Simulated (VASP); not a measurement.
## BN: single point with r2SCAN

BN:

```
B N
1.0
     0.00000    1.80483    1.80483
     1.80483    0.00000    1.80483
     1.80483    1.80483    0.00000
B N
1 1
Direct
  0.00000 0.00000 0.00000
  0.25000 0.25000 0.25000
```

| Item | Value |
| --- | --- |
| Program | VASP 6.6.1 |
| Task | single point |
| Functional | r2SCAN |
| Potentials or basis | VASP PAW PBE potentials, release 64 (B, N) |
| Cutoff | 660 eV |
| k mesh | 6 × 6 × 6 |
| Occupations | gaussian, width 0.01 eV |
| Spin | no spin polarisation |
| Dipole correction | no |
| Further INCAR settings | ALGO = Normal; EDIFF = 1e-06; NBANDS = 11 |

* Pressure: 1.2 GPa
* Band gap on the k mesh: 4.98 eV, indirect (least direct gap 9.55 eV)

Levels at points of the mesh, in eV from the valence-band top:
```tsv
k point	band 2	band 3	band 4	band 5	band 6	band 7
(0.00, 0.00, 0.00)	0.00	0.00	0.00	9.55	9.55	9.55
(0.50, 0.00, 0.00)	-11.13	-2.02	-2.02	10.85	11.49	11.49
(0.50, 0.50, 0.00)	-9.35	-5.12	-5.12	4.98	9.84	19.33
```

Wall time 30 s on 1 thread of Intel Xeon 8259CL (shared host), peak memory 0.14 GiB.

Caveat: the k points lie up to 0.50 Å⁻¹ apart; the PAW data sets were made with another functional, which shifts forces and pressure a little. r2SCAN opens gaps a little over a GGA but as a rule still falls short of measured ones.
